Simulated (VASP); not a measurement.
Runs of VASP 6.6.1 on Au. The structure is that of space group Pm-3m (No. 221), or close to it. The cells are those of the table. This isn't the form of Au at room conditions, which is fcc.

```csv
task,level,U,cell,gap on the mesh (eV),pressure (GPa)
single point,LDA+U,Au d U = 5.0 eV,"a = 2.250 Å, 1 atom",none,259.6
relaxation of cell and atoms,LDA,-,"relaxed from a = 2.615 Å, 1 atom",none,0.0
single point,LDA,-,"a = 2.667 Å, 1 atom",none,0.5
single point,LDA,-,"a = 2.145 Å, 1 atom",none,(a)
```

Alike in all rows: potentials or basis VASP PAW LDA potentials, release 64 (Au); no spin polarisation; k mesh 14 × 14 × 14; cutoff (eV) 500; smearing fermi-dirac 0.05 eV.

Task: Fill in the values left out.

Result: (a) 561.1.

Caveats: spin-orbit coupling is left out, which moves the levels of the heavy elements; the cell stands under pressure (at least some runs); U without spin polarisation on a metal has little footing (at least some runs); the U is typed as a test and isn't derived for this compound (at least some runs).

A k mesh can miss the band edges, and the runs leave out spin-orbit coupling on Au.

A gap of «none» marks levels without a gap at the run's occupations.

Wall time of the runs: LDA+U single point, 5 s; LDA single point (2 runs), 6.7 to 12 s each; LDA cell relaxation, 67 s. They ran on one MPI rank of Intel Xeon Platinum 8259CL (Skylake/Cascade Lake). Launch command: `mpirun -np 1 vasp_std > vasp.out`. This isn't a like-for-like benchmark. The hosts were shared with other jobs, which can slow a run.
